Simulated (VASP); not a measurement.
Set up this calculation in VASP 6.6.1, as the native input.

- Task: single point
- Functional: LDA
- Potentials or basis: VASP PAW LDA potentials, release 64 (Ge_d)
- Cutoff: 520 eV
- k mesh: 14 × 14 × 4
- Occupations: fermi-dirac, width 0.1 eV
- Spin: no spin polarisation
- Dipole correction: no
- Further INCAR settings: ALGO = Normal; EDIFF = 1e-06; NBANDS = 36

The structure of Ge lies in POSCAR:

```
Ge
1.0
    3.0076519877      0.0000000000      0.0000000000
   -1.5038259938      2.6047030271      0.0000000000
    0.0000000000      0.0000000000      9.5861528335
Ge
4
Direct
    0.0000000000      0.0000000000      0.0000000000
    1.0000000000      0.0000000000      0.5000000000
    0.3333333333      0.6666666667      0.2500000000
    0.6666666667      0.3333333333      0.7500000000
```

This isn't the form of Ge at room conditions, which is diamond.

These files were run (other wordings do the same):

INCAR

```
ALGO = Normal
EDIFF = 1E-6
ENCUT = 520
GGA = CA
ISIF = 2
ISMEAR = -1
LASPH = T
LCHARG = F
LREAL = F
LWAVE = F
NBANDS = 36
NELM = 80
PREC = Accurate
SIGMA = 0.1
```

KPOINTS

```
k-points
0
Gamma
  14 14 4
```

Potentials or basis: VASP PAW LDA potentials, release 64 (Ge_d).

Command:

```sh
$ cat potpaw_LDA.64/Ge_d/POTCAR > POTCAR
$ mpirun -np 1 vasp_std > vasp.out
```

It gave:

```yaml
Pressure: -2.3 GPa
Band_gap_on_the_k_mesh: zero (bands 28 and 29 overlap by 8.91 eV)
```

It took 63 s on 1 thread of Intel(R) Xeon(R) 6975P-C (Granite Rapids), with other jobs on the host, peak memory 0.25 GiB.
